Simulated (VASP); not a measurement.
# Si10CO24 (a cell with a defect) in VASP: notebook

Runs on Si10CO24 (a cell with a defect). Level: PBE+D3(BJ). Tasks: single point.

Everything below comes from runs of VASP 6.6.1. Logs are shortened: lines on timing, memory, paths and dates and some standing lists are left out, and cuts for length are marked.

## Step 1: The cell of the first run

The cell holds a defect, 35 atoms: a = 7.400 Å, b = 7.400 Å, c = 9.994 Å, α = 70.27°, β = 70.27°, γ = 71.58°.

## Step 2: Single point, PBE+D3(BJ)

The input, INCAR:

```
PREC = Accurate ; ENCUT = 520
EDIFF = 1E-6 ; ISMEAR = -1
SIGMA = 0.02 ; LREAL = Auto
LASPH = T ; NELM = 120
ALGO = Normal ; ISIF = 2
LWAVE = F ; LCHARG = F
GGA = PE ; IVDW = 12
NBANDS = 117 ; GGA_COMPAT = F
```

The input, KPOINTS:

```
regular mesh
0
Gamma
  2 2 1
```

The input, POSCAR:

```
Si10CO24
1.0
   -2.4985500000      4.3276160000      5.4574000000
    4.9971000000      0.0000000000      5.4574000000
    4.9971000000      8.6552310000      0.0000000000
C Si O
1 10 24
Direct
   -0.1388013758      0.2099691480      0.1809227338
    0.5880893678      0.0488710895      0.9934628021
    0.7141423140      0.2515789086      0.6517995066
    0.1561076022      0.1753837673      0.6590463320
    0.5730933235      0.0849539151      0.4576118377
    0.2674156644      0.7661963120      0.3578080922
    0.6752019667      0.6533506408      0.4275816747
    0.0972705481      0.5706432936      0.2025648327
    0.2425568559      0.7696333812      0.8711395536
    0.6709199239      0.6460559254      0.9178305239
    0.0939068719      0.6057402127      0.6865529202
    0.9929847603      0.2373441509      0.0816672904
    0.3478274330      0.0349475148      0.0977024687
    0.1024872060      0.7116471803      0.0355070509
    0.2740244964      1.0023080063      0.2552209416
    0.2023163144      0.3494539425      0.1959556805
    0.7096444559      0.1419696827      0.0534594973
    0.9514201876      0.1938337795      0.6260029078
    0.3366633667      0.1078120245      0.5226927193
    0.1122847103      0.7590756445      0.5206447859
    0.1666158352      1.0064691504      0.8104790786
    0.1785533079      0.3792687319      0.6727783288
    0.6675627260      0.1372531204      0.5589880693
    0.4892403953      0.6683383052      0.3719227641
    0.8681982087      0.5938174031      0.3011786214
    0.6242137021      0.2428700741      0.2851263930
    0.6570920492      0.4895435282      0.5859335163
    0.6758737593      0.8604054213      0.4502016070
    0.2136337497      0.6520422132      0.2734228776
    0.4730031029      0.7398640133      0.8583079070
    0.8652332435      0.6328244397      0.7795574459
    0.5911294308      0.1835651124      0.8237932433
    0.6180734834      0.4336407028      0.0225477869
    0.6835693446      0.8133581300      0.9918513287
    0.2258060063      0.6484744202      0.7681401356
```

Potentials or basis: VASP PAW PBE potentials, release 64 (C, Si, O).

The run is started by

```sh
cat potpaw_PBE.64/C/POTCAR potpaw_PBE.64/Si/POTCAR potpaw_PBE.64/O/POTCAR > POTCAR
mpirun -np 1 vasp_std > vasp.out
```

OUTCAR:

```text
PREC = Accurate
   ENCUT = 520
   EDIFF = 1E-6
   ISMEAR = -1
   LREAL = Auto
   LASPH = T
   NELM = 120
   ISIF = 2
   GGA = PE
   IVDW = 12
 IVDW          = 12

 ion  position               nearest neighbor table
   1  0.861  0.210  0.181-  12 1.15  26 1.70
   2  0.588  0.049  0.993-  17 1.64  32 1.65  34 1.66  13 1.75  10 3.14
   3  0.714  0.252  0.652-  23 1.62  18 1.62  27 1.63  32 1.64   7 3.06
   4  0.156  0.175  0.659-  18 1.61  21 1.61  22 1.62  19 1.64   9 3.05   5 3.07
   5  0.573  0.085  0.458-  23 1.61  28 1.61  19 1.62  26 1.72   4 3.07   7 3.14
   6  0.267  0.766  0.358-  29 1.58  24 1.60  20 1.64  15 1.71  11 3.05   7 3.12
   7  0.675  0.653  0.428-  25 1.61  24 1.61  28 1.62  27 1.63   3 3.06   6 3.12   5 3.14
   8  0.097  0.571  0.203-  16 1.59  29 1.62  25 1.64  14 1.64   9 3.10
   9  0.243  0.770  0.871-  30 1.61  14 1.62  21 1.63  35 1.63   4 3.05   8 3.10  11 3.13
  10  0.671  0.646  0.918-  31 1.63  30 1.63  33 1.65  34 1.68   2 3.14
  11  0.094  0.606  0.687-  31 1.62  35 1.62  22 1.63  20 1.65   6 3.05   9 3.13
  12  0.993  0.237  0.082-   1 1.15
  13  0.348  0.035  0.098-  15 1.44   2 1.75
  14  0.102  0.712  0.036-   9 1.62   8 1.64
  15  0.274  0.002  0.255-  13 1.44   6 1.71
  16  0.202  0.349  0.196-   8 1.59
  17  0.710  0.142  0.053-   2 1.64
  18  0.951  0.194  0.626-   4 1.61   3 1.62
  19  0.337  0.108  0.523-   5 1.62   4 1.64
  20  0.112  0.759  0.521-   6 1.64  11 1.65
  21  0.167  0.006  0.810-   4 1.61   9 1.63
  22  0.179  0.379  0.673-   4 1.62  11 1.63
  23  0.668  0.137  0.559-   5 1.61   3 1.62
  24  0.489  0.668  0.372-   6 1.60   7 1.61
  25  0.868  0.594  0.301-   7 1.61   8 1.64
  26  0.624  0.243  0.285-   1 1.70   5 1.72
  27  0.657  0.490  0.586-   3 1.63   7 1.63
  28  0.676  0.860  0.450-   5 1.61   7 1.62
  29  0.214  0.652  0.273-   6 1.58   8 1.62
  30  0.473  0.740  0.858-   9 1.61  10 1.63
  31  0.865  0.633  0.780-  11 1.62  10 1.63
  32  0.591  0.184  0.824-   3 1.64   2 1.65
  33  0.618  0.434  0.023-  10 1.65
  34  0.684  0.813  0.992-   2 1.66  10 1.68
  35  0.226  0.648  0.768-  11 1.62   9 1.63

  LATTYP: Found a base centered monoclinic cell.
 ALAT       =    12.0043271942
 B/A-ratio  =     0.7210092809
 C/A-ratio  =     0.8325497764
 COS(beta)  =    -0.4162749243

  Lattice vectors:

 A1 = (   2.4985500000,  -4.3276160000,  -5.4574000000)
 A2 = (  -4.9971000000,   0.0000000000,  -5.4574000000)
 A3 = (   4.9971000000,   8.6552310000,   0.0000000000)

Analysis of symmetry for initial positions (statically):
=====================================================================
 Subroutine PRICEL returns:
 Original cell was already a primitive cell.

 Routine SETGRP: Setting up the symmetry group for a
 base centered monoclinic supercell.

 Subroutine GETGRP returns: Found  1 space group operations
 (whereof  1 operations were pure point group operations)
 out of a pool of  4 trial point group operations.

The static configuration has the point symmetry C_1 .

Analysis of symmetry for dynamics (positions and initial velocities):
=====================================================================
 Subroutine PRICEL returns:
 Original cell was already a primitive cell.

 Routine SETGRP: Setting up the symmetry group for a
 base centered monoclinic supercell.

 Subroutine GETGRP returns: Found  1 space group operations
 (whereof  1 operations were pure point group operations)
 out of a pool of  4 trial point group operations.

The dynamic configuration has the point symmetry C_1 .

 Subroutine INISYM returns: Found  1 space group operations
 (whereof  1 operations are pure point group operations),
 and found     1 'primitive' translations

----------------------------------------------------------------------------------------

                                     Primitive cell

  volume of cell :     472.0766

  direct lattice vectors                    reciprocal lattice vectors
    -2.498550000  4.327616000  5.457400000    -0.100058031  0.057768532  0.091618717
     4.997100000  0.000000000  5.457400000     0.100058031 -0.057768532  0.091618722
[... 104 lines left out ...]
|           W    W   A  A   R    R  NN   N  II  NN   N  G    G  !!!           |
|           W    W  A    A  R    R  N N  N  II  N N  N  G       !!!           |
|           W WW W  AAAAAA  RRRRR   N  N N  II  N  N N  G  GGG   !            |
|           WW  WW  A    A  R   R   N   NN  II  N   NN  G    G                |
|           W    W  A    A  R    R  N    N  II  N    N   GGGG   !!!           |
|                                                                             |
|     Your reciprocal lattice and k-lattice belong to different lattice       |
|     classes:                                                                |
|                                                                             |
|        The reciprocal lattice is base-centered monoclinic,                  |
|        whereas your k-lattice is face-centered orthorhombic.                |
|                                                                             |
|     Results are often still useful ...                                      |
|                                                                             |
 -----------------------------------------------------------------------------

 Subroutine IBZKPT returns following result:
 ===========================================

 Found      4 irreducible k-points:

 Following reciprocal coordinates:
            Coordinates               Weight
  0.000000  0.000000  0.000000      1.000000
  0.500000  0.000000 -0.000000      1.000000
 -0.000000  0.500000  0.000000      1.000000
  0.500000  0.500000  0.000000      1.000000
   k-points           NKPTS =      4   k-points in BZ     NKDIM =      4   number of bands    NBANDS=    117
   number of dos      NEDOS =    301   number of ions     NIONS =     35
   total plane-waves  NPLWV = 250880
   dimension x,y,z NGX =    56 NGY =   56 NGZ =   80
   dimension x,y,z NGXF=   112 NGYF=  112 NGZF=  160
   ions per type =               1  10  24
   NGX,Y,Z   is equivalent  to a cutoff of  12.58, 12.58, 13.31 a.u.
   NGXF,Y,Z  is equivalent  to a cutoff of  25.16, 25.16, 26.61 a.u.
 SYSTEM =  unknown system
   PREC   = accura    normal or accurate (medium, high low for compatibility)
   ISTART =      0    job   : 0-new  1-cont  2-samecut
   ICHARG =      2    charge: 1-file 2-atom 10-const
   ISPIN  =      1    spin polarized calculation?
   LNONCOLLINEAR =      F non collinear calculations
   LSORBIT =      F    spin-orbit coupling
   LASPH  =      T    aspherical Exc in radial PAW
   ENCUT  =  520.0 eV  38.22 Ry    6.18 a.u.  13.76 13.76 18.58*2*pi/ulx,y,z
   NELM   =    120;   NELMIN=  2; NELMDL= -5     # of ELM steps
   EDIFF  = 0.1E-05   stopping-criterion for ELM
   LREAL  =      T    real-space projection
   EDIFFG = 0.1E-04   stopping-criterion for IOM
   NSW    =      0    number of steps for IOM
   IBRION =     -1    ionic relax: 0-MD 1-quasi-New 2-CG
   NFREE  =      0    steps in history (QN), initial steepest desc. (CG)
   ISIF   =      2    stress and relaxation
   ISYM   =      2    0-nonsym 1-usesym 2-fastsym
   POTIM  = 0.5000    time-step for ionic-motion
   TEBEG  =    0.0;   TEEND  =   0.0 temperature during run
   PSTRESS=    0.0 pullay stress
   NELECT =     188.0000    total number of electrons
   NUPDOWN=      -1.0000    fix difference up-down
   EMIN   =  10.00;   EMAX   =-10.00  energy-range for DOS
   EFERMI =   0.00;   METHOD = LEGACY
   ISMEAR =    -1;   SIGMA  =   0.02  broadening in eV -4-tet -1-fermi 0-gaus
   EFERMI_NEDOS =   21; number of points for ismear=-14 and -15
   IALGO  =     38    algorithm
   IMIX   =      4    mixing-type and parameters
     AMIX     =   0.40;   BMIX     =  1.00
     AMIX_MAG =   1.60;   BMIX_MAG =  1.00
  volume/ion in A,a.u.               =      13.49        91.02
  Fermi-wavevector in a.u.,A,eV,Ry     =   1.204453  2.276087 19.738076  1.450708
  Thomas-Fermi vector in A             =   2.340178
   LORBIT       =      0    0 simple, 1 ext, 2 COOP (PROOUT), +10 PAW based schemes
   GGA     = PE    functional components
   LHFCALC =     F    Hartree Fock is set to
   AEXX    =    0.0000 exact exchange contribution
   IVDW    =    12    specifies the selected vdW correction
   LEPSILON=     F    determine dielectric tensor
   LRPA    =     F    only Hartree local field effects (RPA)
 non-spin polarized calculation
  energy-cutoff  :      520.00
  volume of cell :      472.08
 maximum number of plane-waves:     12746
 NGX is ok and might be reduce to    56
   NGX = 27   NGY = 27   NGZ = 37

 number of electron     188.0000008 magnetization

 Free energy of the ion-electron system (eV)
  ---------------------------------------------------
  ext. energy  EPLUGINS =         0.00000000
  ---------------------------------------------------
  free energy    TOTEN  =      -256.45466083 eV

  energy without entropy =     -256.42526207  energy(sigma->0) =     -256.43996145

 E-fermi :   1.4139     XC(G=0):  -8.8114

 val. band max:        1.3906400243   @ k =  -0.0000   0.5000   0.0000
 cond. band min:       1.4219531703   @ k =   0.5000   0.5000   0.0000
 fundamental gap:      0.0313131460
 Fermi energy:         1.4138838320

 k-point     1 :       0.0000    0.0000    0.0000
  band No.  band energies     occupation
      1     -22.6875      2.00000
      2     -20.4156      2.00000
      3     -19.1523      2.00000
      4     -18.7175      2.00000
      5     -18.5376      2.00000
      6     -18.2703      2.00000
[... 425 lines left out ...]
    105       8.8105      0.00000
    106       9.0600      0.00000
 [bands above 106 left out]

------------------------ aborting loop because EDIFF is reached ----------------------------------------

 Edisp (eV)   -4.26095

 E8    (eV) :    -1.3988

  FORCE on cell =-STRESS in cart. coord.  units (eV):
  Direction    XX          YY          ZZ          XY          YZ          ZX
  --------------------------------------------------------------------------------------
  -------------------------------------------------------------------------------------
  Total      -5.25045     4.85916   -16.08796    -4.73148     5.90973     7.55736
  in kB     -17.81948    16.49148   -54.60080   -16.05814    20.05698    25.64887
  external pressure =      -18.64 kB  Pullay stress =        0.00 kB

 VOLUME and BASIS-vectors are now :
 -----------------------------------------------------------------------------
  energy-cutoff  :      520.00
  volume of cell :      472.08
      direct lattice vectors                 reciprocal lattice vectors
    -2.498550000  4.327616000  5.457400000    -0.100058031  0.057768532  0.091618717
     4.997100000  0.000000000  5.457400000     0.100058031 -0.057768532  0.091618722
     4.997100000  8.655231000  0.000000000     0.050029021  0.086652797 -0.045809364

 POSITION                                       TOTAL-FORCE (eV/Angst)
 -----------------------------------------------------------------------------------
     -0.19842      5.29286      5.84579         2.882748     -1.451958     -3.454387
      3.73928     11.14367      3.47615        -0.071679      0.110616     -0.173172
      2.72995      8.73201      5.27033         0.213518      0.264139     -0.123926
      3.77969      6.37977      1.80908         0.048844     -0.042564      0.030496
      1.27935      6.44086      3.59123        -0.148367      0.447178     -0.011510
      4.94861      4.25418      5.64083        -0.025648     -0.088623      0.219280
[... 27 lines left out ...]
      7.31288     11.54293      8.16933        -0.109113      0.040255     -0.136905
      6.51478      7.62563      4.77130         0.071267     -0.040329      0.027829
 -----------------------------------------------------------------------------------
    total drift:                               -0.005988      0.006936     -0.009847

  FREE ENERGIE OF THE ION-ELECTRON SYSTEM (eV)
  ---------------------------------------------------
  free  energy   TOTEN  =      -260.7156133342 eV

  energy  without entropy=     -260.6862145741  energy(sigma->0) =     -260.70091395
```

Wall time 19 min (1 thread of Oxide Virtual Turin-like, shared host); peak memory 0.56 GiB.

Results:

| Item | Value |
| --- | --- |
| Free energy | -260.7156 eV |
| Pressure | -1.9 GPa |
| Largest force | 4.728 eV/Å |
| Band gap on the k mesh | 0.03 eV |
| Dispersion energy per atom | -0.122 eV |

Forces on the atoms (eV/Å):
```
C    2.883 -1.452 -3.454
Si  -0.072  0.111 -0.173
Si   0.214  0.264 -0.124
Si   0.049 -0.043  0.030
Si  -0.148  0.447 -0.012
Si  -0.026 -0.089  0.219
Si  -0.156  0.072 -0.060
Si  -0.083  0.016  0.092
Si   0.069  0.006  0.029
Si   0.018 -0.159 -0.008
Si   0.050 -0.087  0.076
O    0.703  0.519 -0.242
O   -0.392 -0.348 -0.174
O    0.071 -0.014  0.023
O   -0.037  0.290  0.083
O   -0.119  0.005  0.061
O   -0.911  0.107 -0.194
O   -0.001 -0.003 -0.047
O   -0.063 -0.241  0.450
O    0.010 -0.016  0.213
O    0.095 -0.068  0.045
O   -0.032 -0.119  0.062
O    0.062  0.034  0.042
O   -0.117  0.141 -0.071
O   -0.070  0.048 -0.011
O   -2.688  1.179  2.831
O    0.026  0.085 -0.012
O   -0.085 -0.098  0.061
O    0.128 -0.074  0.056
O    0.114 -0.315  0.240
O   -0.046 -0.095  0.033
O    0.083 -0.116 -0.282
O    0.508  0.012  0.324
O   -0.109  0.040 -0.137
O    0.071 -0.040  0.028
```

Levels at points of the mesh, in eV from the valence-band top:
```csv
k point,band 92,band 93,band 94,band 95,band 96,band 97
"(0.00, 0.00, 0.00)",-0.58,-0.17,-0.01,0.17,0.31,3.21
"(0.50, 0.00, 0.00)",-0.56,-0.19,-0.02,0.15,0.39,3.19
"(0.00, 0.50, 0.00)",-0.54,-0.12,0.00,0.05,0.31,3.20
"(0.50, 0.50, 0.00)",-0.53,-0.14,-0.02,0.03,0.37,3.18
```

Caveat: the k points lie up to 0.69 Å⁻¹ apart.

(Part 1 of 2 ends here.)
